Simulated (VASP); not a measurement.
# Cd2Cu2O (P-3m1) in VASP: a series of runs

Runs on Cd2Cu2O. Level: PBE. Tasks: single point, relaxation of cell and atoms.

Program: VASP 6.6.1. These are calculated values, not measurements. Logs are shortened: lines on timing, memory, paths and dates and some standing lists are left out, and cuts for length are marked.

### 1 The cell of the first run

Symmetry: P-3m1, No. 164, trigonal system. Conventional cell: a = 3.274 Å, b = 3.274 Å, c = 8.671 Å, α = 90.00°, β = 90.00°, γ = 120.00°. Within 3.3 Å of Cd (site symmetry 3m) lie 3 O at 2.40 Å and 3 Cu at 2.78 Å and 6 Cd at 3.27 Å. Cu (site symmetry 3m) has 9 Cu at 2.50 to 3.27 Å and 3 Cd at 2.78 Å within 3.3 Å. O (site symmetry -3m) has 6 Cd at 2.40 Å and 6 O at 3.27 Å within 3.3 Å.

### 2 Single point, PBE (16.10 Å³/atom)

File INCAR:

```
  ALGO = Normal
  EDIFF = 1E-6
  ENCUT = 520
  GGA = PE
  ISIF = 2
  ISMEAR = 0
  LASPH = True
  LCHARG = True
  LELF = True
  LREAL = False
  LVHAR = True
  LWAVE = False
  NBANDS = 34
  NELM = 60
  PREC = Accurate
  SIGMA = 0.1
```

File KPOINTS:

```
k-points
0
Gamma
  12 12 4
```

File POSCAR:

```
Cd2Cu2O
1.0
    3.2743089826      0.0000000000      0.0000000000
   -1.6371544913      2.8356347587      0.0000000000
    0.0000000000      0.0000000000      8.6713852037
Cd Cu O
2 2 1
Direct
    0.3333333333      0.6666666667      0.1703542677
    0.6666666667      0.3333333333      0.8296457323
    0.6666666667      0.3333333333      0.4054299274
    0.3333333333      0.6666666667      0.5945700726
    0.0000000000      0.0000000000      0.0000000000
```

Potentials or basis: VASP PAW PBE potentials, release 64 (Cd, Cu, O).

Command:

```
$ cat potpaw_PBE.64/Cd/POTCAR potpaw_PBE.64/Cu/POTCAR potpaw_PBE.64/O/POTCAR > POTCAR
$ mpirun -np 1 vasp_std > vasp.out
```

OUTCAR:

```text
EDIFF = 1E-6
   ENCUT = 520
   GGA = PE
   ISIF = 2
   ISMEAR = 0
   LASPH = True
   LREAL = False
   NELM = 60
   PREC = Accurate

 ion  position               nearest neighbor table
   1  0.333  0.667  0.170-   5 2.40   5 2.40   5 2.40   3 2.78   3 2.78   3 2.78   2 3.51   2 3.51
                             2 3.51
   2  0.667  0.333  0.830-   5 2.40   5 2.40   5 2.40   4 2.78   4 2.78   4 2.78   1 3.51   1 3.51
                             1 3.51
   3  0.667  0.333  0.405-   4 2.50   4 2.50   4 2.50   1 2.78   1 2.78   1 2.78
   4  0.333  0.667  0.595-   3 2.50   3 2.50   3 2.50   2 2.78   2 2.78   2 2.78
   5  0.000  0.000  0.000-   1 2.40   2 2.40   1 2.40   2 2.40   2 2.40   1 2.40

  LATTYP: Found a hexagonal cell.
 ALAT       =     3.2743089826
 C/A-ratio  =     2.6483099945

  Lattice vectors:

 A1 = (   3.2743089826,   0.0000000000,   0.0000000000)
 A2 = (  -1.6371544913,   2.8356347587,   0.0000000000)
 A3 = (   0.0000000000,   0.0000000000,   8.6713852037)

Analysis of symmetry for initial positions (statically):
=====================================================================
 Subroutine PRICEL returns:
 Original cell was already a primitive cell.

 Routine SETGRP: Setting up the symmetry group for a
 hexagonal supercell.

 Subroutine GETGRP returns: Found 12 space group operations
 (whereof 12 operations were pure point group operations)
 out of a pool of 24 trial point group operations.

The static configuration has the point symmetry D_3d.

Analysis of symmetry for dynamics (positions and initial velocities):
=====================================================================
 Subroutine PRICEL returns:
 Original cell was already a primitive cell.

 Routine SETGRP: Setting up the symmetry group for a
 hexagonal supercell.

 Subroutine GETGRP returns: Found 12 space group operations
 (whereof 12 operations were pure point group operations)
 out of a pool of 24 trial point group operations.

The dynamic configuration has the point symmetry D_3d.

 Subroutine INISYM returns: Found 12 space group operations
 (whereof 12 operations are pure point group operations),
 and found     1 'primitive' translations

----------------------------------------------------------------------------------------

                                     Primitive cell

  volume of cell :      80.5116

  direct lattice vectors                    reciprocal lattice vectors
     3.274308983  0.000000000  0.000000000     0.305407952  0.176327363  0.000000000
    -1.637154491  2.835634759  0.000000000     0.000000000  0.352654726  0.000000000
     0.000000000  0.000000000  8.671385204     0.000000000  0.000000000  0.115321829

  length of vectors
     3.274308983  3.274308983  8.671385204     0.352654726  0.352654726  0.115321829

  position of ions in fractional coordinates (direct lattice)
     0.333333333  0.666666667  0.170354268
     0.666666667  0.333333333  0.829645732
     0.666666667  0.333333333  0.405429927
     0.333333333  0.666666667  0.594570073
     0.000000000  0.000000000  0.000000000

  ion indices of the primitive-cell ions
   primitive index   ion index
                 1           1
                 2           2
                 3           3
                 4           4
                 5           5

----------------------------------------------------------------------------------------

 KPOINTS: k-points

Automatic generation of k-mesh.
 Grid dimensions read from file:
 generate k-points for:   12   12    4

 Generating k-lattice:

  Cartesian coordinates                     Fractional coordinates (reciprocal lattice)
     0.025450663  0.014693947  0.000000000     0.083333333  0.000000000  0.000000000
     0.000000000  0.029387894  0.000000000     0.000000000  0.083333333  0.000000000
     0.000000000  0.000000000  0.028830457     0.000000000  0.000000000  0.250000000

  Length of vectors
     0.029387894  0.029387894  0.028830457

  Shift w.r.t. Gamma in fractional coordinates (k-lattice)
     0.000000000  0.000000000  0.000000000

 Subroutine IBZKPT returns following result:
 ===========================================

 Found     69 irreducible k-points:

 Following reciprocal coordinates:
            Coordinates               Weight
  0.000000  0.000000  0.000000      1.000000
  0.083333  0.000000  0.000000      6.000000
  0.166667  0.000000  0.000000      6.000000
  0.250000  0.000000  0.000000      6.000000
  0.333333  0.000000  0.000000      6.000000
  0.416667  0.000000  0.000000      6.000000
[... 16 lines left out ...]
  0.166667  0.000000  0.250000      6.000000
  0.000000  0.166667  0.250000      6.000000
 [... further k-points ...]
   k-points           NKPTS =     69   k-points in BZ     NKDIM =     69   number of bands    NBANDS=     34
   number of dos      NEDOS =    301   number of ions     NIONS =      5
   total plane-waves  NPLWV =  36864
   dimension x,y,z NGX =    24 NGY =   24 NGZ =   64
   dimension x,y,z NGXF=    48 NGYF=   48 NGZF=  128
   ions per type =               2   2   1
   NGX,Y,Z   is equivalent  to a cutoff of  12.19, 12.19, 12.27 a.u.
   NGXF,Y,Z  is equivalent  to a cutoff of  24.37, 24.37, 24.54 a.u.
 SYSTEM =  unknown system
   PREC   = accura    normal or accurate (medium, high low for compatibility)
   ISTART =      0    job   : 0-new  1-cont  2-samecut
   ICHARG =      2    charge: 1-file 2-atom 10-const
   ISPIN  =      1    spin polarized calculation?
   LNONCOLLINEAR =      F non collinear calculations
   LSORBIT =      F    spin-orbit coupling
   LASPH  =      T    aspherical Exc in radial PAW
   ENCUT  =  520.0 eV  38.22 Ry    6.18 a.u.   6.09  6.09 16.12*2*pi/ulx,y,z
   NELM   =     60;   NELMIN=  2; NELMDL= -5     # of ELM steps
   EDIFF  = 0.1E-05   stopping-criterion for ELM
   LREAL  =      F    real-space projection
   EDIFFG = 0.1E-04   stopping-criterion for IOM
   NSW    =      0    number of steps for IOM
   IBRION =     -1    ionic relax: 0-MD 1-quasi-New 2-CG
   NFREE  =      0    steps in history (QN), initial steepest desc. (CG)
   ISIF   =      2    stress and relaxation
   ISYM   =      2    0-nonsym 1-usesym 2-fastsym
   POTIM  = 0.5000    time-step for ionic-motion
   TEBEG  =    0.0;   TEEND  =   0.0 temperature during run
   PSTRESS=    0.0 pullay stress
   NELECT =      52.0000    total number of electrons
   NUPDOWN=      -1.0000    fix difference up-down
   EMIN   =  10.00;   EMAX   =-10.00  energy-range for DOS
   EFERMI =   0.00;   METHOD = LEGACY
   ISMEAR =     0;   SIGMA  =   0.10  broadening in eV -4-tet -1-fermi 0-gaus
   EFERMI_NEDOS =   21; number of points for ismear=-14 and -15
   IALGO  =     38    algorithm
   IMIX   =      4    mixing-type and parameters
     AMIX     =   0.40;   BMIX     =  1.00
     AMIX_MAG =   1.60;   BMIX_MAG =  1.00
  volume/ion in A,a.u.               =      16.10       108.66
  Fermi-wavevector in a.u.,A,eV,Ry     =   1.415109  2.674168 27.246111  2.002533
  Thomas-Fermi vector in A             =   2.536581
   LORBIT       =      0    0 simple, 1 ext, 2 COOP (PROOUT), +10 PAW based schemes
   GGA     = PE    functional components
   LHFCALC =     F    Hartree Fock is set to
   AEXX    =    0.0000 exact exchange contribution
   IVDW    =     0    specifies the selected vdW correction
   LEPSILON=     F    determine dielectric tensor
   LRPA    =     F    only Hartree local field effects (RPA)
 non-spin polarized calculation
 Gauss-broadening in eV      SIGMA  =   0.10
  energy-cutoff  :      520.00
  volume of cell :       80.51
 maximum number of plane-waves:      2196
   NGX = 13   NGY = 13   NGZ = 33

 number of electron      52.0000007 magnetization

 Free energy of the ion-electron system (eV)
  ---------------------------------------------------
  ext. energy  EPLUGINS =         0.00000000
  ---------------------------------------------------
  free energy    TOTEN  =       -14.84133669 eV

  energy without entropy =      -14.83772560  energy(sigma->0) =      -14.83953115

 E-fermi :   3.3948     XC(G=0): -11.1727

 val. band max:        3.3520532731   @ k =   0.2500   0.2500   0.0000
 cond. band min:       3.4285728457   @ k =   0.0000   0.1667   0.2500
 fundamental gap:      0.0765195726
 Fermi energy:         3.3948473639

 k-point     1 :       0.0000    0.0000    0.0000
  band No.  band energies     occupation
      1     -14.5741      2.00000
      2      -5.3516      2.00000
      3      -5.0981      2.00000
      4      -5.0981      2.00000
      5      -5.0559      2.00000
      6      -4.9161      2.00000
[... 26 lines left out ...]
     33      16.4304      0.00000
     34      16.4877      0.00000

 k-point     2 :       0.0833    0.0000    0.0000
  band No.  band energies     occupation
      1     -14.5492      2.00000
      2      -5.3009      2.00000
      3      -5.1147      2.00000
      4      -5.0635      2.00000
      5      -5.0294      2.00000
      6      -4.9368      2.00000
[... 26 lines left out ...]
     33      15.4996      0.00000
     34      15.7625      0.00000

 k-point     3 :       0.1667    0.0000    0.0000
  band No.  band energies     occupation
      1     -14.4804      2.00000
      2      -5.2383      2.00000
      3      -5.1050      2.00000
      4      -5.0377      2.00000
      5      -4.9772      2.00000
      6      -4.9088      2.00000
[... 26 lines left out ...]
     33      13.7148      0.00000
     34      14.6431      0.00000
[... 704 lines left out ...]
 k-point    23 :       0.1667    0.0000    0.2500
  band No.  band energies     occupation
      1     -14.4803      2.00000
      2      -5.2346      2.00000
      3      -5.1113      2.00000
      4      -5.0392      2.00000
      5      -4.9769      2.00000
      6      -4.9053      2.00000
[... 26 lines left out ...]
     33      13.8734      0.00000
     34      14.2767      0.00000

 k-point    24 :       0.0000    0.1667    0.2500
  band No.  band energies     occupation
      1     -14.4803      2.00000
      2      -5.2363      2.00000
      3      -5.0952      2.00000
      4      -5.0370      2.00000
      5      -4.9775      2.00000
      6      -4.9088      2.00000
[... 26 lines left out ...]
     33      14.4450      0.00000
     34      14.4933      0.00000

 [... further k-points ...]

------------------------ aborting loop because EDIFF is reached ----------------------------------------

  FORCE on cell =-STRESS in cart. coord.  units (eV):
  Direction    XX          YY          ZZ          XY          YZ          ZX
  --------------------------------------------------------------------------------------
  -------------------------------------------------------------------------------------
  Total       -1.7333541     -1.7333541     -1.6939893     -0.0000000      0.0000000      0.0000000
  in kB      -34.4936732    -34.4936732    -33.7103154     -0.0000000      0.0000000      0.0000000
  external PRESSURE =     -34.2325540 kB  Pullay stress =       0.0000000 kB

 VOLUME and BASIS-vectors are now :
 -----------------------------------------------------------------------------
  energy-cutoff  :      520.00
  volume of cell :       80.51
      direct lattice vectors                 reciprocal lattice vectors
     3.274308983  0.000000000  0.000000000     0.305407952  0.176327363  0.000000000
    -1.637154491  2.835634759  0.000000000     0.000000000  0.352654726  0.000000000
     0.000000000  0.000000000  8.671385204     0.000000000  0.000000000  0.115321829

 POSITION                                       TOTAL-FORCE (eV/Angst)
 -----------------------------------------------------------------------------------
     -0.00000      1.89042      1.47721         0.000000      0.000000      0.042500
      1.63715      0.94521      7.19418        -0.000000      0.000000     -0.042500
      1.63715      0.94521      3.51564         0.000000     -0.000000      0.008561
     -0.00000      1.89042      5.15575        -0.000000      0.000000     -0.008561
      0.00000      0.00000      0.00000         0.000000      0.000000     -0.000000
 -----------------------------------------------------------------------------------
    total drift:                                0.000000     -0.000000      0.000000

  FREE ENERGIE OF THE ION-ELECTRON SYSTEM (eV)
  ---------------------------------------------------
  free  energy   TOTEN  =       -14.8413366938 eV

  energy  without entropy=      -14.8377256024  energy(sigma->0) =      -14.83953115
```

Run time: 58 s. Hardware: 1 thread of Intel Xeon 6975P-C (Granite Rapids), shared host; peak memory 0.3 GiB.

Results:

```yaml
Free_energy: -14.8413 eV
Pressure: -3.4 GPa
Largest_force: 0.043 eV/Å
Band_gap_on_the_k_mesh: zero (bands 26 and 27 overlap by 2.11 eV)
```

Forces on the atoms (eV/Å):
```
Cd   0.000  0.000  0.043
Cd   0.000  0.000 -0.043
Cu   0.000  0.000  0.009
Cu   0.000  0.000 -0.009
O    0.000  0.000  0.000
```

Stress tensor (GPa, compression positive):
```
-3.45  0.00  0.00
 0.00 -3.45  0.00
 0.00  0.00 -3.37
```

Caveat: the cell stands under tension. With open d or f shells a metallic result of PBE can be an artefact of self-interaction; +U or a hybrid may open a gap.

### 3 Single point, PBE (16.71 Å³/atom)

This run uses another cell than the first one, of 16.71 Å³/atom.

File INCAR:

```
SYSTEM = Cd2Cu2O
  PREC = Accurate
  ENCUT = 520
  EDIFF = 1E-6
  ISMEAR = 0
  SIGMA = 0.1
  LREAL = .FALSE.
  LASPH = .TRUE.
  NELM = 80
  ALGO = Normal
  ISIF = 2
  LWAVE = .FALSE.
  LCHARG = .FALSE.
  GGA = PE
  NBANDS = 34
```

File KPOINTS:

```
regular mesh
0
G
  12 12 4
  0 0 0
```

File POSCAR:

```
Cd2Cu2O
1.0
    3.3381893004      0.0000000000      0.0000000000
   -1.6690946502      2.8909567368      0.0000000000
    0.0000000000      0.0000000000      8.6575039106
Cd Cu O
2 2 1
Direct
    0.3333333333      0.6666666667      0.1697498955
    0.6666666667      0.3333333333      0.8302501045
    0.6666666667      0.3333333333      0.4067279196
    0.3333333333      0.6666666667      0.5932720804
    0.0000000000      0.0000000000      0.0000000000
```

Potentials or basis: VASP PAW PBE potentials, release 64 (Cd, Cu, O).

Command:

```
$ cat potpaw_PBE.64/Cd/POTCAR potpaw_PBE.64/Cu/POTCAR potpaw_PBE.64/O/POTCAR > POTCAR
$ mpirun -np 1 vasp_std > vasp.out
```

Run time: 83 s. Hardware: 1 thread of Intel Xeon 6975P-C (Granite Rapids), shared host; peak memory 0.33 GiB.

Results (log left out):

```
Free energy            : -14.7558 eV
Pressure               : -5.6 GPa
Largest force          : 0.038 eV/Å
Band gap on the k mesh : zero (bands 26 and 27 overlap by 1.97 eV)
```

Forces in eV/Å, atoms in the order of the input:
```
Cd   0.000  0.000  0.038
Cd   0.000  0.000 -0.038
Cu   0.000  0.000  0.004
Cu   0.000  0.000 -0.004
O    0.000  0.000  0.000
```

Levels at points of the mesh, in eV from the Fermi level:
| k point | band 22 | band 23 | band 24 | band 25 | band 26 | band 27 | band 28 | band 29 | band 30 | band 31 |
| --- | --- | --- | --- | --- | --- | --- | --- | --- | --- | --- |
| (0.00, 0.00, 0.00) | -1.78 | -1.76 | -1.76 | -1.53 | -1.53 | -1.39 | 3.19 | 5.26 | 10.44 | 10.44 |
| (0.50, 0.00, 0.00) | -1.89 | -1.85 | -1.54 | -1.27 | -0.59 | -0.15 | 2.05 | 2.97 | 3.64 | 6.55 |
| (0.00, 0.00, 0.50) | -1.89 | -1.64 | -1.64 | -1.55 | -1.55 | 0.21 | 1.19 | 7.97 | 8.89 | 10.83 |
| (0.50, 0.00, 0.50) | -1.92 | -1.81 | -1.51 | -0.83 | -0.77 | 0.58 | 0.92 | 2.54 | 4.93 | 6.15 |

Caveat: the cell stands under tension.

### 4 Relaxation of cell and atoms, PBE

This run uses another cell than the first one, of 15.22 Å³/atom.

File INCAR:

```
SYSTEM = Cd2Cu2O
PREC = Accurate
ENCUT = 600
EDIFF = 1E-6
ISMEAR = 0
SIGMA = 0.1
LREAL = .False.
LASPH = .True.
NELM = 100
ALGO = Normal
ISIF = 3
LWAVE = .False.
LCHARG = .False.
GGA = PE
IBRION = 2
NSW = 100
EDIFFG = -0.01
```

File KPOINTS:

```
Automatic mesh
0
Gamma
  12 12 4
  0 0 0
```

File POSCAR:

```
Cd2Cu2O
1.0
    3.1675680551      0.0000000000      0.0000000000
   -1.5837840275      2.7431944039      0.0000000000
    0.0000000000      0.0000000000      8.7590833818
Cd Cu O
2 2 1
Direct
    0.3333333333      0.6666666667      0.1709330861
    0.6666666667      0.3333333333      0.8290669139
    0.6666666667      0.3333333333      0.4026705298
    0.3333333333      0.6666666667      0.5973294702
    0.0000000000      0.0000000000      0.0000000000
```

Command:

```
$ cat potpaw_PBE.64/Cd/POTCAR potpaw_PBE.64/Cu/POTCAR potpaw_PBE.64/O/POTCAR > POTCAR
$ mpirun -np 1 vasp_std > vasp.out
```

It took 10 min on 1 thread of Intel Xeon 6975P-C (Granite Rapids), shared host; peak memory 0.37 GiB.

The run converged. Its results:

* Free energy: -14.8831 eV
* Relaxed volume: 15.32 Å³/atom
* Relaxed cell: a = 3.192 Å, b = 3.192 Å, c = 8.683 Å, α = 90.00°, β = 90.00°, γ = 120.00°
* Space group after relaxing (to 0.1 Å): P-3m1 (No. 164)
* Energy gained by relaxing: 0.6 meV/atom
* Ionic steps: 12
* Pressure after relaxing: 0.1 GPa
* Largest force after relaxing: 0.004 eV/Å
* Band gap on the k mesh: zero (bands 26 and 27 overlap by 2.27 eV)

Forces on the atoms (eV/Å):
```
Cd   0.000  0.000 -0.002
Cd   0.000  0.000  0.002
Cu   0.000  0.000 -0.004
Cu   0.000  0.000  0.004
O    0.000  0.000  0.000
```

Step by step:
```tsv
step	energy change (eV)	largest force (eV/Å)	pressure (GPa)	volume (Å³)
1	0.0000	0.0907	0.31	76.11
2	-0.0012	0.0587	0.11	76.43
3	-0.0012	0.0155	-0.37	76.89
4	-0.0014	0.0284	-0.37	76.75
5	-0.0014	0.0436	-0.18	76.59
6	-0.0015	0.0369	-0.27	76.66
7	-0.0022	0.0192	-0.07	76.58
8	-0.0024	0.0364	0.08	76.52
9	-0.0028	0.0219	0.00	76.58
10	-0.0029	0.0199	-0.07	76.67
11	-0.0029	0.0130	-0.02	76.65
12	-0.0030	0.0041	0.05	76.62
```

Final structure:
```xyz
5
Lattice="3.1920 0.0000 0.0000 -1.5960 2.7644 0.0000 0.0000 0.0000 8.6833" Properties=species:S:1:pos:R:3 pbc="T T T"
Cd    0.0000    1.8429    1.4917
Cd    1.5960    0.9215    7.1916
Cu    1.5960    0.9215    3.5131
Cu    0.0000    1.8429    5.1702
O     0.0000    0.0000    0.0000
```

Levels at points of the mesh, in eV from the Fermi level:
```
           k point  band 24  band 25  band 26  band 27  band 28  band 29
(0.00, 0.00, 0.00)    -1.74    -1.54    -1.54    -1.52     3.26     5.25
(0.50, 0.00, 0.00)    -1.58    -1.24    -0.43    -0.11     2.05     3.25
(0.00, 0.00, 0.50)    -1.61    -1.61    -1.61    -0.14     1.38     7.87
(0.50, 0.00, 0.50)    -1.54    -0.90    -0.59     0.44     1.12     2.86
```

With open d or f shells a metallic result of PBE can be an artefact of self-interaction; +U or a hybrid may open a gap.

### 5 The runs side by side

```tsv
task	cell	cutoff (eV)	gap on the mesh (eV)	pressure (GPa)	largest force (eV/Å)
single point	a = 3.274, b = 3.274, c = 8.671 Å, angles 90.0, 90.0, 120.0°, 5 atoms, atomic positions A	520	none	-3.4	0.04
single point	a = 3.338, b = 3.338, c = 8.658 Å, angles 90.0, 90.0, 120.0°, 5 atoms, atomic positions B	520	none	-5.6	0.04
relaxation of cell and atoms	relaxed from a = 3.168, b = 3.168, c = 8.759 Å, angles 90.0, 90.0, 120.0°, 5 atoms, atomic positions C	600	none	0.1	-
```

Alike in all rows: level PBE; potentials or basis VASP PAW PBE potentials, release 64 (Cd, Cu, O); no spin polarisation; k mesh 12 × 12 × 4; smearing gaussian 0.1 eV.

Caveats: the cell stands under tension (at least some runs).

Absolute energies hang on the potentials; compare differences alone.

The gap in the log of VASP goes by the Fermi energy; the results here count the filled bands.